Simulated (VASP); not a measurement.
Crystal: K2BrF.

```
CELL_PARAMETERS angstrom
2.02505 1.16916 6.61379
-2.02505 1.16916 6.61379
0.00000 -2.33833 6.61379
ATOMIC_POSITIONS crystal
F 0.00000 0.00000 0.00000
Br 0.50000 0.50000 0.50000
K 0.25000 0.25000 0.25000
K 0.75000 0.75000 0.75000
```

* Program: VASP 6.6.1
* Task: relaxation of cell and atoms
* Functional: PBE
* Potentials or basis: VASP PAW PBE potentials, release 64 (F, Br, K_sv)
* Cutoff: 600 eV
* k mesh: 6 × 6 × 6
* Occupations: fermi-dirac, width 0.02 eV
* Spin: no spin polarisation

At the start: pressure 8.5 GPa; volume 23.49 Å³/atom.

**Question.** Where does the relaxation end?

**Answer.** Over 12 steps the energy falls by 235.2 meV/atom and the volume is 27.85 Å³/atom (+18.5 %); space group R-3m (No. 166, to 0.1 Å) before and after.

The path:
```
step  energy change (eV)  largest force (eV/Å)  pressure (GPa)  volume (Å³)
   1              0.0000                2.0546            8.51        93.95
   2             -0.7517                0.8347            1.08       111.96
   3             -0.8150                0.3933           -1.14       124.17
   4             -0.8198                0.4741           -0.76       121.47
   5             -0.8196                0.4926           -0.68       120.87
   6             -0.8543                0.4314           -0.55       118.97
   7             -0.9249                0.2186           -0.09       113.38
   8             -0.8598                0.3766            1.63       102.67
   9             -0.9380                0.0933            0.24       110.52
  10             -0.9385                0.0582            0.34       109.83
  11             -0.9408                0.0053           -0.01       111.46
  12             -0.9408                0.0018            0.01       111.38
```

Final structure:
```
F Br K
1.0
     2.12122    1.22468    7.14576
    -2.12122    1.22468    7.14576
     0.00000   -2.44937    7.14576
F Br K
1 1 2
Direct
  0.00000 0.00000 0.00000
  0.50000 0.50000 0.50000
  0.26548 0.26548 0.26548
  0.73452 0.73452 0.73452
```

Caveat: the volume moved by over 15 % at a fixed basis, so the end points are rough.

Cost: the PBE cell relaxation behind this (4 atoms in its input) took 30 min (wall time) on one MPI rank of virtual AMD Turin. The command was `mpirun -np 1 vasp_std > vasp.out`. The host was shared with other jobs.
